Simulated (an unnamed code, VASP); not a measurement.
# Two plane-wave programs on Sn2Bi2S

```
Sn Bi S
1.0
     4.47126    0.00000    0.00000
     0.00000    4.47126    0.00000
     0.00000    0.00000    7.17619
Sn Bi S
2 2 1
Cartesian
  2.2356 0.0000 0.0000
  0.0000 2.2356 0.0000
  2.2356 2.2356 4.7719
  2.2356 2.2356 2.4043
  2.2356 2.2356 0.0000
```

Alike in both runs: task relaxation of cell and atoms; functional PBE; k mesh 4 × 4 × 4; occupations gaussian, width 0.1 eV; no spin polarisation.

|  | VASP | unnamed code |
| --- | --- | --- |
| version | VASP 6.6.1 | unnamed code |
| potentials or method | VASP PAW PBE potentials, release 64 (Sn_d, Bi_d, S) | scalar-relativistic, plane waves, PAW |
| plane-wave cutoff (eV) | 600 | 420 |
| valence electrons in the cell | 64 | 64 |

The unnamed code gave:

| Quantity | Value |
| --- | --- |
| gap on the k mesh at the Fermi level, each at its own relaxed structure (eV) | none |
| relaxed volume (Å³/atom) | 50.93 |
| relaxed length of the cell vector where the two differ most in proportion (Å) | 8.643 |

Task: What did VASP give for the same quantities?

Result: gap on the k mesh at the Fermi level, each at its own relaxed structure (eV): none; relaxed volume (Å³/atom): 50.58; relaxed length of the cell vector where the two differ most in proportion (Å): 8.587.

A gap of «none» marks a metal or a gap that the smearing closes.

Neither program's run includes spin-orbit coupling. Noted on VASP's run: the volume moved by over 15 %.

Run times:

- unnamed code: 5.6 min of wall time on 1 thread of an Intel Xeon at 2.5 GHz (Skylake/Cascade Lake), started by `dft run input.yaml --threads 1 --pin off --max-ram 2560MiB --backend cpu --events-out ev --progress --plain --runs-dir out`.

Each time is that of a single run on a shared host, so it is rough. The unnamed code's time covers its whole relaxation, of 13 steps. The unnamed code was a development build. These times show the scale of the cost.
